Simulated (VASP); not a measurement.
# Ta2Al5 (P-1) in VASP: single point with PBE

Aim: the single point of Ta2Al5 with PBE.

Program: VASP 6.6.1. These are calculated values, not measurements. Logs are shortened: lines on timing, memory, paths and dates and some standing lists are left out, and cuts for length are marked.

### Step 1. The cell of the first run

The typed cell holds 7 atoms: a = 4.898 Å, b = 5.644 Å, c = 5.654 Å, α = 60.15°, β = 89.90°, γ = 73.46°.

The cell was generated, and may not be a known phase.

### Step 2. Single point, PBE

INCAR

```
SYSTEM = Ta2Al5
PREC     = Accurate       ! precision mode
ENCUT    = 500            ! plane-wave cutoff, eV
EDIFF    = 1E-6           ! SCF threshold, eV
ISMEAR   = 0              ! smearing method
SIGMA    = 0.1            ! smearing width, eV
LREAL    = .False.        ! projectors in reciprocal space
LASPH    = .True.         ! aspherical terms in the spheres
NELM     = 120            ! most SCF steps
ALGO     = Normal         ! electronic algorithm
ISIF     = 2              ! what is computed and relaxed
LWAVE    = .False.        ! write WAVECAR
LCHARG   = .False.        ! write CHGCAR
GGA      = PE             ! functional
NBANDS   = 28             ! bands
GGA_COMPAT= .False.
```

KPOINTS

```
Automatic mesh
0
Gamma
  4 4 4
  0 0 0
```

POSCAR

```
Ta2Al5
1.0
    4.8974730141     -0.0208541882     -0.0053561628
    1.6295349974      5.4036846421      0.0537311180
    0.0271735589      2.8823955420      4.8636520783
Ta Al
2 5
Direct
    0.9736772740      0.5158316263      0.2422596834
    0.0263227260      0.4841683737      0.7577403166
    0.5000000000      0.0000000000      0.0000000000
    0.0026493713      0.9993151239      0.7387199661
    0.9973506287      0.0006848761      0.2612800339
    0.5000000000      0.5000000000      0.5000000000
    0.5000000000      0.5000000000      0.0000000000
```

Potentials or basis: VASP PAW PBE potentials, release 64 (Ta_pv, Al).

Launch:

```bash
$ cat potpaw_PBE.64/Ta_pv/POTCAR potpaw_PBE.64/Al/POTCAR > POTCAR
$ mpirun -np 1 vasp_std > vasp.out
```

OUTCAR:

```text
SYSTEM = Ta2Al5
   PREC = Accurate
   ENCUT = 500
   EDIFF = 1E-6
   ISMEAR = 0
   LREAL = .False.
   LASPH = .True.
   NELM = 120
   ISIF = 2
   GGA = PE

 ion  position               nearest neighbor table
   1  0.974  0.516  0.242-   3 2.72   6 2.74   7 2.74   5 2.82   5 2.83   4 2.83   2 2.84   4 2.84
                             2 2.84   7 2.92   6 2.92
   2  0.026  0.484  0.758-   3 2.72   6 2.74   7 2.74   4 2.82   4 2.83   5 2.83   1 2.84   5 2.84
                             1 2.84   7 2.92   6 2.92
   3  0.500  0.000  0.000-   1 2.72   2 2.72   7 2.82   7 2.82   6 2.83   6 2.83   4 2.85   5 2.85
                             4 2.87   5 2.87
   4  0.003  0.999  0.739-   5 2.70   2 2.82   2 2.83   7 2.83   1 2.83   1 2.84   6 2.85   3 2.85
                             3 2.87   5 2.96
   5  0.997  0.001  0.261-   4 2.70   1 2.82   1 2.83   7 2.83   2 2.83   2 2.84   6 2.85   3 2.85
                             3 2.87   4 2.96
   6  0.500  0.500  0.500-   1 2.74   2 2.74   7 2.83   7 2.83   3 2.83   3 2.83   4 2.85   5 2.85
                             2 2.92   1 2.92
   7  0.500  0.500  0.000-   1 2.74   2 2.74   3 2.82   3 2.82   6 2.83   6 2.83   5 2.83   4 2.83
                             2 2.92   1 2.92

  LATTYP: Found a triclinic cell.
 ALAT       =     4.8975203429
 B/A-ratio  =     2.3109422688
 C/A-ratio  =     3.4611362947
 COS(alpha) =     0.0015869351
 COS(beta)  =     0.4819441625
 COS(gamma) =     0.8662943440

  Lattice vectors:

 A1 = (   4.8974730141,  -0.0208541882,  -0.0053561628)
 A2 = (   9.8221195871,   2.8406871656,   4.8529397527)
 A3 = (   8.1110639130, -11.2101841025,  -9.7917476002)

Analysis of symmetry for initial positions (statically):
=====================================================================
 Subroutine PRICEL returns:
 Original cell was already a primitive cell.

 Routine SETGRP: Setting up the symmetry group for a
 triclinic supercell.

 Subroutine GETGRP returns: Found  2 space group operations
 (whereof  2 operations were pure point group operations)
 out of a pool of  2 trial point group operations.

The static configuration has the point symmetry S_2 .

Analysis of symmetry for dynamics (positions and initial velocities):
=====================================================================
 Subroutine PRICEL returns:
 Original cell was already a primitive cell.

 Routine SETGRP: Setting up the symmetry group for a
 triclinic supercell.

 Subroutine GETGRP returns: Found  2 space group operations
 (whereof  2 operations were pure point group operations)
 out of a pool of  2 trial point group operations.

The dynamic configuration has the point symmetry S_2 .

 Subroutine INISYM returns: Found  2 space group operations
 (whereof  2 operations are pure point group operations),
 and found     1 'primitive' translations

----------------------------------------------------------------------------------------

                                     Primitive cell

  volume of cell :     128.0960

  direct lattice vectors                    reciprocal lattice vectors
     4.897473014 -0.020854188 -0.005356163     0.203962373 -0.061860090  0.035521222
     1.629534997  5.403684642  0.053731118     0.000671285  0.185952310 -0.110206557
     0.027173559  2.882395542  4.863652078     0.000217200 -0.002122429  0.206863436

  length of vectors
     4.897520343  5.644296152  5.653676149     0.216076554  0.216157806  0.206874438

  position of ions in fractional coordinates (direct lattice)
     0.973677274  0.515831626  0.242259683
     0.026322726  0.484168374  0.757740317
     0.500000000  0.000000000  0.000000000
     0.002649371  0.999315124  0.738719966
     0.997350629  0.000684876  0.261280034
     0.500000000  0.500000000  0.500000000
     0.500000000  0.500000000  1.000000000

  ion indices of the primitive-cell ions
   primitive index   ion index
                 1           1
                 2           2
                 3           3
                 4           4
                 5           5
                 6           6
                 7           7

----------------------------------------------------------------------------------------

 KPOINTS: Automatic mesh

Automatic generation of k-mesh.
 Grid dimensions read from file:
 generate k-points for:    4    4    4

 Generating k-lattice:

  Cartesian coordinates                     Fractional coordinates (reciprocal lattice)
     0.050990593 -0.015465023  0.008880305     0.250000000  0.000000000  0.000000000
     0.000167821  0.046488077 -0.027551639     0.000000000  0.250000000  0.000000000
     0.000054300 -0.000530607  0.051715859     0.000000000 -0.000000000  0.250000000

  Length of vectors
     0.054019139  0.054039452  0.051718609

  Shift w.r.t. Gamma in fractional coordinates (k-lattice)
     0.000000000  0.000000000  0.000000000

 Subroutine IBZKPT returns following result:
 ===========================================

 Found     36 irreducible k-points:

 Following reciprocal coordinates:
            Coordinates               Weight
  0.000000  0.000000  0.000000      1.000000
  0.250000 -0.000000 -0.000000      2.000000
  0.500000 -0.000000 -0.000000      1.000000
  0.000000  0.250000  0.000000      2.000000
  0.250000  0.250000  0.000000      2.000000
  0.500000  0.250000 -0.000000      2.000000
[... 16 lines left out ...]
 -0.000000 -0.250000  0.250000      2.000000
  0.250000 -0.250000  0.250000      2.000000
 [... further k-points ...]
   k-points           NKPTS =     36   k-points in BZ     NKDIM =     36   number of bands    NBANDS=     28
   number of dos      NEDOS =    301   number of ions     NIONS =      7
   total plane-waves  NPLWV =  63504
   dimension x,y,z NGX =    36 NGY =   42 NGZ =   42
   dimension x,y,z NGXF=    72 NGYF=   84 NGZF=   84
   ions per type =               2   5
   NGX,Y,Z   is equivalent  to a cutoff of  12.22, 12.37, 12.35 a.u.
   NGXF,Y,Z  is equivalent  to a cutoff of  24.44, 24.74, 24.70 a.u.
 SYSTEM =  Ta2Al5
   PREC   = accura    normal or accurate (medium, high low for compatibility)
   ISTART =      0    job   : 0-new  1-cont  2-samecut
   ICHARG =      2    charge: 1-file 2-atom 10-const
   ISPIN  =      1    spin polarized calculation?
   LNONCOLLINEAR =      F non collinear calculations
   LSORBIT =      F    spin-orbit coupling
   LASPH  =      T    aspherical Exc in radial PAW
   ENCUT  =  500.0 eV  36.75 Ry    6.06 a.u.   8.93 10.29 10.31*2*pi/ulx,y,z
   NELM   =    120;   NELMIN=  2; NELMDL= -5     # of ELM steps
   EDIFF  = 0.1E-05   stopping-criterion for ELM
   LREAL  =      F    real-space projection
   EDIFFG = 0.1E-04   stopping-criterion for IOM
   NSW    =      0    number of steps for IOM
   IBRION =     -1    ionic relax: 0-MD 1-quasi-New 2-CG
   NFREE  =      0    steps in history (QN), initial steepest desc. (CG)
   ISIF   =      2    stress and relaxation
   ISYM   =      2    0-nonsym 1-usesym 2-fastsym
   POTIM  = 0.5000    time-step for ionic-motion
   TEBEG  =    0.0;   TEEND  =   0.0 temperature during run
   PSTRESS=    0.0 pullay stress
   NELECT =      37.0000    total number of electrons
   NUPDOWN=      -1.0000    fix difference up-down
   EMIN   =  10.00;   EMAX   =-10.00  energy-range for DOS
   EFERMI =   0.00;   METHOD = LEGACY
   ISMEAR =     0;   SIGMA  =   0.10  broadening in eV -4-tet -1-fermi 0-gaus
   EFERMI_NEDOS =   21; number of points for ismear=-14 and -15
   IALGO  =     38    algorithm
   IMIX   =      4    mixing-type and parameters
     AMIX     =   0.40;   BMIX     =  1.00
     AMIX_MAG =   1.60;   BMIX_MAG =  1.00
  volume/ion in A,a.u.               =      18.30       123.49
  Fermi-wavevector in a.u.,A,eV,Ry     =   1.082173  2.045011 15.933773  1.171099
  Thomas-Fermi vector in A             =   2.218208
   LORBIT       =      0    0 simple, 1 ext, 2 COOP (PROOUT), +10 PAW based schemes
   GGA     = PE    functional components
   LHFCALC =     F    Hartree Fock is set to
   AEXX    =    0.0000 exact exchange contribution
   IVDW    =     0    specifies the selected vdW correction
   LEPSILON=     F    determine dielectric tensor
   LRPA    =     F    only Hartree local field effects (RPA)
 non-spin polarized calculation
 Gauss-broadening in eV      SIGMA  =   0.10
  energy-cutoff  :      500.00
  volume of cell :      128.10
 maximum number of plane-waves:      3274
   NGX = 17   NGY = 21   NGZ = 21

 number of electron      37.0000001 magnetization

 Free energy of the ion-electron system (eV)
  ---------------------------------------------------
  ext. energy  EPLUGINS =         0.00000000
  ---------------------------------------------------
  free energy    TOTEN  =       -42.98340201 eV

  energy without entropy =      -42.96661813  energy(sigma->0) =      -42.97501007

 E-fermi :   6.3397     XC(G=0): -10.4758

 val. band max:        6.3136862053   @ k =   0.0000  -0.0000   0.5000
 cond. band min:       6.3423855876   @ k =  -0.0000   0.5000   0.5000
 fundamental gap:      0.0286993822
 Fermi energy:         6.3397010362

 k-point     1 :       0.0000    0.0000    0.0000
  band No.  band energies     occupation
      1     -28.0892      2.00000
      2     -27.8901      2.00000
      3     -27.8765      2.00000
      4     -27.7934      2.00000
      5     -27.7836      2.00000
      6     -27.2495      2.00000
[... 20 lines left out ...]
     27      10.8777      0.00000
     28      11.4265      0.00000

 k-point     2 :       0.2500   -0.0000   -0.0000
  band No.  band energies     occupation
      1     -28.0888      2.00000
      2     -27.8919      2.00000
      3     -27.8770      2.00000
      4     -27.7939      2.00000
      5     -27.7833      2.00000
      6     -27.2495      2.00000
[... 20 lines left out ...]
     27      10.9611      0.00000
     28      11.2238      0.00000

 k-point     3 :       0.5000   -0.0000   -0.0000
  band No.  band energies     occupation
      1     -28.0885      2.00000
      2     -27.8936      2.00000
      3     -27.8774      2.00000
      4     -27.7945      2.00000
      5     -27.7830      2.00000
      6     -27.2496      2.00000
[... 20 lines left out ...]
     27      10.8432      0.00000
     28      11.2320      0.00000

 k-point     4 :       0.0000    0.2500    0.0000
  band No.  band energies     occupation
      1     -28.0895      2.00000
      2     -27.8909      2.00000
      3     -27.8778      2.00000
      4     -27.7932      2.00000
      5     -27.7827      2.00000
      6     -27.2495      2.00000
[... 578 lines left out ...]
     27       9.8615      0.00000
     28      10.8687      0.00000

 k-point    23 :      -0.0000   -0.2500    0.2500
  band No.  band energies     occupation
      1     -27.9800      2.00000
      2     -27.8757      2.00000
      3     -27.8591      2.00000
      4     -27.8086      2.00000
      5     -27.7970      2.00000
      6     -27.3768      2.00000
[... 20 lines left out ...]
     27      10.2426      0.00000
     28      10.9519      0.00000

 k-point    24 :       0.2500   -0.2500    0.2500
  band No.  band energies     occupation
      1     -27.9799      2.00000
      2     -27.8768      2.00000
      3     -27.8595      2.00000
      4     -27.8095      2.00000
      5     -27.7969      2.00000
      6     -27.3767      2.00000
[... 20 lines left out ...]
     27       9.8632      0.00000
     28      10.8378      0.00000

 [... further k-points ...]

------------------------ aborting loop because EDIFF is reached ----------------------------------------

  FORCE on cell =-STRESS in cart. coord.  units (eV):
  Direction    XX          YY          ZZ          XY          YZ          ZX
  --------------------------------------------------------------------------------------
  -------------------------------------------------------------------------------------
  Total        0.0454209      0.1036809     -0.0260188      0.0257756      0.0382388      0.0140865
  in kB        0.5681083      1.2968017     -0.3254336      0.3223915      0.4782766      0.1761884
  external PRESSURE =       0.5131588 kB  Pullay stress =       0.0000000 kB

 VOLUME and BASIS-vectors are now :
 -----------------------------------------------------------------------------
  energy-cutoff  :      500.00
  volume of cell :      128.10
      direct lattice vectors                 reciprocal lattice vectors
     4.897473014 -0.020854188 -0.005356163     0.203962373 -0.061860090  0.035521222
     1.629534997  5.403684642  0.053731118     0.000671285  0.185952310 -0.110206557
     0.027173559  2.882395542  4.863652078     0.000217200 -0.002122429  0.206863436

 POSITION                                       TOTAL-FORCE (eV/Angst)
 -----------------------------------------------------------------------------------
      5.61571      3.46537      1.20077        -0.012596      0.002505     -0.008881
      0.93847      4.79985      3.71126         0.012596     -0.002505      0.008881
      2.44874     -0.01043     -0.00268        -0.000000     -0.000000     -0.000000
      1.66147      7.52921      3.64656        -0.024127      0.004754     -0.017619
      4.89271      0.73601      1.26547         0.024127     -0.004754      0.017619
      3.27709      4.13261      2.45601         0.000000      0.000000     -0.000000
      3.26350      2.69142      0.02419        -0.000000      0.000000     -0.000000
 -----------------------------------------------------------------------------------
    total drift:                               -0.000000     -0.000000      0.000000

  FREE ENERGIE OF THE ION-ELECTRON SYSTEM (eV)
  ---------------------------------------------------
  free  energy   TOTEN  =       -42.9834020148 eV

  energy  without entropy=      -42.9666181316  energy(sigma->0) =      -42.97501007
```

Wall time 76 s (1 thread of Intel Xeon 8481C, shared host); peak memory 0.3 GiB.

What came out:

```
Free energy            : -42.9834 eV
Pressure               : 0.1 GPa
Largest force          : 0.030 eV/Å
Band gap on the k mesh : zero (an odd number of electrons rules out a gap without spin polarisation)
```

Forces on the atoms (eV/Å):
```
Ta  -0.013  0.003 -0.009
Ta   0.013 -0.003  0.009
Al   0.000  0.000  0.000
Al  -0.024  0.005 -0.018
Al   0.024 -0.005  0.018
Al   0.000  0.000  0.000
Al   0.000  0.000  0.000
```

Stress tensor (GPa, compression positive):
```
 0.06  0.03  0.02
 0.03  0.13  0.05
 0.02  0.05 -0.03
```

Levels at points of the mesh, in eV from the Fermi level:
```csv
k point,band 14,band 15,band 16,band 17,band 18,band 19,band 20,band 21,band 22,band 23
"(0.00, 0.00, 0.00)",-2.94,-2.48,-1.99,-1.89,-0.64,0.01,0.59,1.06,1.39,1.89
"(0.50, 0.00, 0.00)",-2.32,-2.03,-1.25,-1.09,-0.71,-0.64,-0.47,0.08,1.60,1.93
"(0.00, 0.50, 0.00)",-2.48,-2.22,-2.22,-1.19,0.26,1.17,1.25,1.27,1.52,1.97
"(0.50, 0.50, 0.00)",-2.96,-2.65,-1.48,-1.07,-0.52,0.33,1.07,1.36,2.19,2.64
"(0.00, 0.00, 0.50)",-2.08,-1.73,-1.71,-1.00,-0.91,-0.03,0.70,1.25,1.25,1.85
"(0.50, 0.00, 0.50)",-2.28,-1.60,-1.26,-0.72,-0.51,0.18,0.68,1.35,1.43,1.82
"(0.00, 0.50, 0.50)",-2.06,-1.71,-1.70,-1.01,-0.94,0.00,0.73,1.26,1.26,1.84
"(0.50, 0.50, 0.50)",-2.29,-1.61,-1.26,-0.72,-0.52,0.21,0.67,1.38,1.44,1.83
```

Caveat: spin-orbit coupling is left out, which moves the levels of the heavy elements.

The gap in the log of VASP goes by the Fermi energy; the results here count the filled bands.